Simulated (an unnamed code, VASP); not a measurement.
# Two plane-wave programs on K3TeH

```
K Te H
1.0
     6.49878    0.00000    0.00000
     0.00000    6.49878    0.00000
     0.00000    0.00000    5.39048
K Te H
3 1 1
Direct
  0.00000 0.50000 0.50000
  0.50000 0.00000 0.50000
  0.00000 0.00000 0.00000
  0.50000 0.50000 0.50000
  0.00000 0.00000 0.50000
```

Alike in both runs: task relaxation of cell and atoms; functional PBE; k mesh 4 × 4 × 6; occupations gaussian, width 0.02 eV; no spin polarisation.

```csv
,VASP,unnamed code
version,VASP 6.6.1,unnamed code
potentials or method,"VASP PAW PBE potentials, release 64 (K_sv, Te, H)","scalar-relativistic, plane waves, PAW"
plane-wave cutoff (eV),600,420
valence electrons in the cell,34,44
```

|  | VASP | unnamed code | unnamed code less VASP |
| --- | --- | --- | --- |
| gap on the k mesh at the Fermi level, each at its own relaxed structure (eV) | 0.96 | 0.96 | +0.006 |
| relaxed volume (Å³/atom) | 46.45 | 46.35 | -0.091 |
| relaxed length of the cell vector where the two differ most in proportion (Å) | 6.562 | 6.554 | -0.0071 |

VASP's potentials hold 34 valence electrons a cell and the unnamed code's 44, so a difference there can come from the potentials and not from the codes.

Neither program's run includes spin-orbit coupling.

How long it took:

|  | VASP | unnamed code |
| --- | --- | --- |
| wall time | not given | 38 s |
| run on | 1 core | 1 thread |
| processor | virtual AMD Turin | Arm Neoverse V1 |
| launch command | `mpirun -np 1 vasp_std > vasp.out` | `dft run input.yaml --threads 1 --pin off --max-ram 2560MiB --backend cpu --events-out ev --progress --plain --runs-dir out` |

Each time is that of a single run on a host shared with other jobs, which can slow it. The unnamed code's time covers its whole relaxation, of 4 steps. The unnamed code was a development build. These times show the scale of the cost.
